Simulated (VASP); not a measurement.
# Si2P (Fmm2) in VASP: relaxation of cell and atoms with PBE

Aim: the relaxation of cell and atoms of Si2P with PBE.

Everything below comes from runs of VASP 6.6.1. Logs are shortened: lines on timing, memory, paths and dates and some standing lists are left out, and cuts for length are marked.

## Step 1: The cell of the first run

Symmetry: Fmm2, No. 42, orthorhombic system. Conventional cell: a = 4.238 Å, b = 6.652 Å, c = 8.513 Å, α = 90.00°, β = 90.00°, γ = 90.00°. Si (site symmetry m) has 1 Si at 1.76 Å and 1 P at 2.17 Å within 2.3 Å. Within 2.9 Å of P (site symmetry mm2) lie 4 Si at 2.17 to 2.59 Å.

The cell was generated, and may not be a known phase.

## Step 2: Relaxation of cell and atoms, PBE

Input file INCAR:

```
PREC = Accurate
ENCUT = 500
EDIFF = 1E-7
ISMEAR = 0
SIGMA = 0.2
LREAL = False
LASPH = True
NELM = 120
ALGO = Normal
ISIF = 3
LWAVE = False
LCHARG = False
GGA = PE
IBRION = 2
NSW = 36
EDIFFG = -0.08
GGA_COMPAT = False
NELMIN = 4
```

Input file KPOINTS:

```
regular mesh
0
Gamma
  6 6 6
```

Input file POSCAR:

```
Si2P
1.0
    0.0000000000      3.3259103900      4.2564383900
    2.1187864400      0.0000000000      4.2564383900
    2.1187864400      3.3259103900      0.0000000000
Si P
2 1
Direct
    0.2960444300      0.8812768700      0.7039555700
    0.8812768700      0.2960444300      0.1187231300
    0.8554425800      0.8554425800      0.1445574200
```

Potentials or basis: VASP PAW PBE potentials, release 64 (Si, P).

Command:

```sh
$ cat potpaw_PBE.64/Si/POTCAR potpaw_PBE.64/P/POTCAR > POTCAR
$ mpirun -np 1 vasp_std > vasp.out
```

OUTCAR:

```text
PREC = Accurate
   ENCUT = 500
   EDIFF = 1E-7
   ISMEAR = 0
   LREAL = False
   LASPH = True
   NELM = 120
   ISIF = 3
   GGA = PE
   IBRION = 2
   NSW = 36
   EDIFFG = -0.08
   NELMIN = 4

 ion  position               nearest neighbor table
   1  0.296  0.881  0.704-   2 1.76   3 2.17   2 2.48   3 2.59
   2  0.881  0.296  0.119-   1 1.76   3 2.17   1 2.48   3 2.59
   3  0.855  0.855  0.145-   1 2.17   2 2.17   2 2.59   1 2.59

  LATTYP: Found a face centered orthorhombic cell.
 ALAT       =     4.2375728800
 B/A-ratio  =     1.5697242191
 C/A-ratio  =     2.0089039224

  Lattice vectors:

 A1 = (   0.0000000000,   3.3259103900,   4.2564383900)
 A2 = (   2.1187864400,   0.0000000000,   4.2564383900)
 A3 = (   2.1187864400,   3.3259103900,   0.0000000000)

Analysis of symmetry for initial positions (statically):
=====================================================================
 Subroutine PRICEL returns:
 Original cell was already a primitive cell.

 Routine SETGRP: Setting up the symmetry group for a
 face centered orthorhombic supercell.

 Subroutine GETGRP returns: Found  4 space group operations
 (whereof  4 operations were pure point group operations)
 out of a pool of  8 trial point group operations.

The static configuration has the point symmetry C_2v.

Analysis of symmetry for dynamics (positions and initial velocities):
=====================================================================
 Subroutine PRICEL returns:
 Original cell was already a primitive cell.

 Routine SETGRP: Setting up the symmetry group for a
 face centered orthorhombic supercell.

 Subroutine GETGRP returns: Found  4 space group operations
 (whereof  4 operations were pure point group operations)
 out of a pool of  8 trial point group operations.

The dynamic configuration has the point symmetry C_2v.

 Subroutine INISYM returns: Found  4 space group operations
 (whereof  4 operations are pure point group operations),
 and found     1 'primitive' translations

----------------------------------------------------------------------------------------

                                     Primitive cell

  volume of cell :      59.9893

  direct lattice vectors                    reciprocal lattice vectors
     0.000000000  3.325910390  4.256438390    -0.235984142  0.150334778  0.117469103
     2.118786440  0.000000000  4.256438390     0.235984142 -0.150334778  0.117469103
     2.118786440  3.325910390  0.000000000     0.235984142  0.150334778 -0.117469103

  length of vectors
     5.401754131  4.754631820  3.943467497     0.303460131  0.303460131  0.303460131

  position of ions in fractional coordinates (direct lattice)
     0.296044430  0.881276870  0.703955570
     0.881276870  0.296044430  0.118723130
     0.855442580  0.855442580  0.144557420

  ion indices of the primitive-cell ions
   primitive index   ion index
                 1           1
                 2           2
                 3           3

----------------------------------------------------------------------------------------

 KPOINTS: regular mesh

Automatic generation of k-mesh.
 Grid dimensions read from file:
 generate k-points for:    6    6    6

 Generating k-lattice:

  Cartesian coordinates                     Fractional coordinates (reciprocal lattice)
    -0.039330690  0.025055796  0.019578184     0.166666667  0.000000000  0.000000000
     0.039330690 -0.025055796  0.019578184     0.000000000  0.166666667  0.000000000
     0.039330690  0.025055796 -0.019578184     0.000000000  0.000000000  0.166666667

  Length of vectors
     0.050576688  0.050576688  0.050576688

  Shift w.r.t. Gamma in fractional coordinates (k-lattice)
     0.000000000  0.000000000  0.000000000

 Subroutine IBZKPT returns following result:
 ===========================================

 Found     46 irreducible k-points:

 Following reciprocal coordinates:
            Coordinates               Weight
  0.000000  0.000000  0.000000      1.000000
  0.166667  0.000000  0.000000      8.000000
  0.333333  0.000000  0.000000      8.000000
  0.500000  0.000000  0.000000      4.000000
  0.166667  0.166667  0.000000      2.000000
  0.333333  0.166667  0.000000      8.000000
[... 16 lines left out ...]
 -0.166667  0.166667  0.166667      8.000000
  0.500000  0.333333  0.166667      4.000000
 [... further k-points ...]
   k-points           NKPTS =     46   k-points in BZ     NKDIM =     46   number of bands    NBANDS=     10
   number of dos      NEDOS =    301   number of ions     NIONS =      3
   total plane-waves  NPLWV =  43200
   dimension x,y,z NGX =    40 NGY =   36 NGZ =   30
   dimension x,y,z NGXF=    80 NGYF=   72 NGZF=   60
   ions per type =               2   1
   NGX,Y,Z   is equivalent  to a cutoff of  12.31, 12.59, 12.65 a.u.
   NGXF,Y,Z  is equivalent  to a cutoff of  24.62, 25.17, 25.29 a.u.
 SYSTEM =  unknown system
   PREC   = accura    normal or accurate (medium, high low for compatibility)
   ISTART =      0    job   : 0-new  1-cont  2-samecut
   ICHARG =      2    charge: 1-file 2-atom 10-const
   ISPIN  =      1    spin polarized calculation?
   LNONCOLLINEAR =      F non collinear calculations
   LSORBIT =      F    spin-orbit coupling
   LASPH  =      T    aspherical Exc in radial PAW
   ENCUT  =  500.0 eV  36.75 Ry    6.06 a.u.   9.85  8.67  7.19*2*pi/ulx,y,z
   NELM   =    120;   NELMIN=  4; NELMDL= -5     # of ELM steps
   EDIFF  = 0.1E-06   stopping-criterion for ELM
   LREAL  =      F    real-space projection
   EDIFFG = -.8E-01   stopping-criterion for IOM
   NSW    =     36    number of steps for IOM
   IBRION =      2    ionic relax: 0-MD 1-quasi-New 2-CG
   NFREE  =      1    steps in history (QN), initial steepest desc. (CG)
   ISIF   =      3    stress and relaxation
   ISYM   =      2    0-nonsym 1-usesym 2-fastsym
   POTIM  = 0.5000    time-step for ionic-motion
   TEBEG  =    0.0;   TEEND  =   0.0 temperature during run
   PSTRESS=    0.0 pullay stress
   NELECT =      13.0000    total number of electrons
   NUPDOWN=      -1.0000    fix difference up-down
   EMIN   =  10.00;   EMAX   =-10.00  energy-range for DOS
   EFERMI =   0.00;   METHOD = LEGACY
   ISMEAR =     0;   SIGMA  =   0.20  broadening in eV -4-tet -1-fermi 0-gaus
   EFERMI_NEDOS =   21; number of points for ismear=-14 and -15
   IALGO  =     38    algorithm
   IMIX   =      4    mixing-type and parameters
     AMIX     =   0.40;   BMIX     =  1.00
     AMIX_MAG =   1.60;   BMIX_MAG =  1.00
  volume/ion in A,a.u.               =      20.00       134.94
  Fermi-wavevector in a.u.,A,eV,Ry     =   0.983327  1.858218 13.155906  0.966932
  Thomas-Fermi vector in A             =   2.114476
   LORBIT       =      0    0 simple, 1 ext, 2 COOP (PROOUT), +10 PAW based schemes
   GGA     = PE    functional components
   LHFCALC =     F    Hartree Fock is set to
   AEXX    =    0.0000 exact exchange contribution
   IVDW    =     0    specifies the selected vdW correction
   LEPSILON=     F    determine dielectric tensor
   LRPA    =     F    only Hartree local field effects (RPA)
 conjugate gradient relaxation of ions
 non-spin polarized calculation
 Gauss-broadening in eV      SIGMA  =   0.20
  energy-cutoff  :      500.00
  volume of cell :       59.99
 maximum number of plane-waves:      1536
   NGX = 19   NGY = 17   NGZ = 15

--------------------------------------- Ionic step        1  -------------------------------------------

 number of electron      13.0000000 magnetization

 Free energy of the ion-electron system (eV)
  ---------------------------------------------------
  ext. energy  EPLUGINS =         0.00000000
  ---------------------------------------------------
  free energy    TOTEN  =       -10.72789197 eV

  energy without entropy =      -10.69275366  energy(sigma->0) =      -10.71032281

------------------------ aborting loop because EDIFF is reached ----------------------------------------

  FORCE on cell =-STRESS in cart. coord.  units (eV):
  Direction    XX          YY          ZZ          XY          YZ          ZX
  --------------------------------------------------------------------------------------
  -------------------------------------------------------------------------------------
  Total       27.4216768     -1.3018291      3.1971644      0.0000000      0.0000000      0.0000000
  in kB      732.3699461    -34.7688632     85.3889103      0.0000000      0.0000000      0.0000000
  external PRESSURE =     260.9966644 kB  Pullay stress =       0.0000000 kB

 VOLUME and BASIS-vectors are now :
 -----------------------------------------------------------------------------
  energy-cutoff  :      500.00
  volume of cell :       59.99
      direct lattice vectors                 reciprocal lattice vectors
     0.000000000  3.325910390  4.256438390    -0.235984142  0.150334778  0.117469103
     2.118786440  0.000000000  4.256438390     0.235984142 -0.150334778  0.117469103
     2.118786440  3.325910390  0.000000000     0.235984142  0.150334778 -0.117469103
[... 716 lines left out ...]
 k-point    24 :       0.5000    0.3333    0.1667
  band No.  band energies     occupation
      1      -6.2680      2.00000
      2      -3.6947      2.00000
      3       1.0765      2.00000
      4       2.2864      2.00000
      5       4.3196      2.00000
      6       6.1598      0.09443
      7       6.1918      0.05752
      8       7.2071      0.00000
      9       7.8799      0.00000
     10      10.9127      0.00000

 [... further k-points ...]

[... ionic steps 4 to 20 ...]

--------------------------------------- Ionic step       21  -------------------------------------------

 number of electron      13.0000000 magnetization

------------------------ aborting loop because EDIFF is reached ----------------------------------------

  FORCE on cell =-STRESS in cart. coord.  units (eV):
  Direction    XX          YY          ZZ          XY          YZ          ZX
  --------------------------------------------------------------------------------------
  -------------------------------------------------------------------------------------
  Total       -0.1113719     -0.4071775     -0.2092069      0.0000000      0.0000000      0.0000000
  in kB       -3.3726763    -12.3305629     -6.3354160      0.0000000      0.0000000      0.0000000
  external PRESSURE =      -7.3462184 kB  Pullay stress =       0.0000000 kB

 VOLUME and BASIS-vectors are now :
 -----------------------------------------------------------------------------
  energy-cutoff  :      500.00
  volume of cell :       52.91
      direct lattice vectors                 reciprocal lattice vectors
     0.000000000  2.549647391  4.054139676    -0.195374282  0.196105548  0.123330729
     2.559190463  0.000000000  4.054139676     0.195374282 -0.196105548  0.123330729
     2.559190463  2.549647391  0.000000000     0.195374282  0.196105548 -0.123330729
[... 38 lines left out ...]
 POSITION                                       TOTAL-FORCE (eV/Angst)
 -----------------------------------------------------------------------------------
      3.85164      2.54808      4.83366         0.069713      0.000000     -0.068316
      1.26535      2.54808      4.83366        -0.069713      0.000000     -0.068316
      2.55849      2.54808      6.81740        -0.000000      0.000000      0.136632
 -----------------------------------------------------------------------------------
    total drift:                                0.000002     -0.000003      0.000038

  FREE ENERGIE OF THE ION-ELECTRON SYSTEM (eV)
  ---------------------------------------------------
  free  energy   TOTEN  =       -14.6640384926 eV

  energy  without entropy=      -14.6329800605  energy(sigma->0) =      -14.64850928

--------------------------------------- Ionic step       23  -------------------------------------------

 number of electron      13.0000000 magnetization

 Free energy of the ion-electron system (eV)
  ---------------------------------------------------
  ext. energy  EPLUGINS =         0.00000000
  ---------------------------------------------------
  free energy    TOTEN  =       -14.66646504 eV

  energy without entropy =      -14.63592205  energy(sigma->0) =      -14.65119355

 E-fermi :   7.0216     XC(G=0): -10.2413

 val. band max:        7.0178007430   @ k =   0.5000  -0.1667   0.3333
 cond. band min:       7.0459930447   @ k =  -0.3333   0.0000   0.3333
 fundamental gap:      0.0281923017
 Fermi energy:         7.0216153469

 k-point     1 :       0.0000    0.0000    0.0000
  band No.  band energies     occupation
      1      -6.7146      2.00000
      2       0.9645      2.00000
      3       1.0713      2.00000
      4       4.9771      2.00000
      5       5.7287      2.00000
      6       5.7470      2.00000
      7       5.8794      2.00000
      8       7.2389      0.12437
      9       9.4008      0.00000
     10      10.2868      0.00000
[... 321 lines left out ...]
 POSITION                                       TOTAL-FORCE (eV/Angst)
 -----------------------------------------------------------------------------------
      3.85217      2.53974      4.81864         0.016786      0.000000     -0.035065
      1.26154      2.53974      4.81864        -0.016786      0.000000     -0.035065
      2.55685      2.53974      6.80565         0.000000      0.000000      0.070130
 -----------------------------------------------------------------------------------
    total drift:                                0.000002     -0.000002      0.000037

  FREE ENERGIE OF THE ION-ELECTRON SYSTEM (eV)
  ---------------------------------------------------
  free  energy   TOTEN  =       -14.6664650447 eV

  energy  without entropy=      -14.6359220496  energy(sigma->0) =      -14.65119355

 reached required accuracy - stopping structural energy minimisation
```

Run time: 13 min. Hardware: 1 thread of Intel Xeon (Emerald Rapids), shared host; peak memory 0.22 GiB.

Results:

| Property | Result |
| --- | --- |
| Free energy | -14.6665 eV |
| Relaxed volume | 17.51 Å³/atom |
| Relaxed cell | a = 4.776 Å, b = 4.785 Å, c = 3.604 Å, α = 67.72°, β = 67.99°, γ = 44.29° |
| Space group after relaxing (to 0.1 Å) | Fmmm (No. 69) |
| Pressure after relaxing | -0.2 GPa |
| Largest force after relaxing | 0.070 eV/Å |
| Band gap on the k mesh | zero (an odd number of electrons rules out a gap without spin polarisation) |

Forces in eV/Å, atoms in the order of the input:
```
Si   0.017  0.000 -0.035
Si  -0.017  0.000 -0.035
P    0.000  0.000  0.070
```

Final structure:
```
Si P
1.0
     0.00000    2.53974    4.04448
     2.55685    0.00000    4.04448
     2.55685    2.53974    0.00000
Si P
2 1
Direct
  0.34240 0.84901 0.65760
  0.84901 0.34240 0.15099
  0.84135 0.84135 0.15865
```

Caveat: an odd number of electrons without spin polarisation forces a metal; a magnetic or distorted state may lie lower; the relaxation stopped at a loose force limit of 0.08 eV/Å, so its end isn't a converged minimum.

The gap in the log of VASP goes by the Fermi energy; the results here count the filled bands.